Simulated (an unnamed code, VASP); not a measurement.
**PbF2: VASP beside the unnamed code**

```xyz
9
Lattice="4.2427 0.0000 0.0000 -2.1214 3.6743 0.0000 0.0000 0.0000 23.6605" Properties=species:S:1:pos:R:3 pbc="T T T"
F     0.0000    0.0000    7.5000
F     0.0000    2.4495    9.2321
F     2.1214    1.2248   10.9642
F     0.0000    0.0000   12.6963
F     0.0000    2.4495   14.4284
F     2.1214    1.2248   16.1605
Pb    2.1214    1.2248    8.3660
Pb    0.0000    2.4495   11.8302
Pb    0.0000    0.0000   15.2944
```

Alike in both runs: task relaxation of the atoms; functional PBE; k mesh 9 × 9 × 1; occupations gaussian, width 0.05 eV; no spin polarisation.

|  | VASP | unnamed code |
| --- | --- | --- |
| version | VASP 6.6.1 | unnamed code |
| potentials or method | VASP PAW PBE potentials, release 64 (F, Pb_d), cutoff 520 eV | scalar-relativistic, plane waves, PAW |
| valence electrons in the cell | 84 | 84 |

```tsv
	VASP	unnamed code	unnamed code less VASP
gap on the k mesh at the Fermi level, each at its own relaxed structure (eV)	4.26	4.25	-0.013
```

Neither program's run includes spin-orbit coupling.

How long it took:

- unnamed code: 53 s of wall time on 2 threads of an Arm Neoverse V2, started by `dft run input.yaml --threads 2 --pin off --max-ram 5632MiB --backend cpu --events-out ev --progress --plain --runs-dir out`.

Each run was timed once on a host shared with other jobs, which can slow it. The unnamed code's time covers its whole relaxation, of 5 steps. The unnamed code was a development build. These times show the scale of the cost.
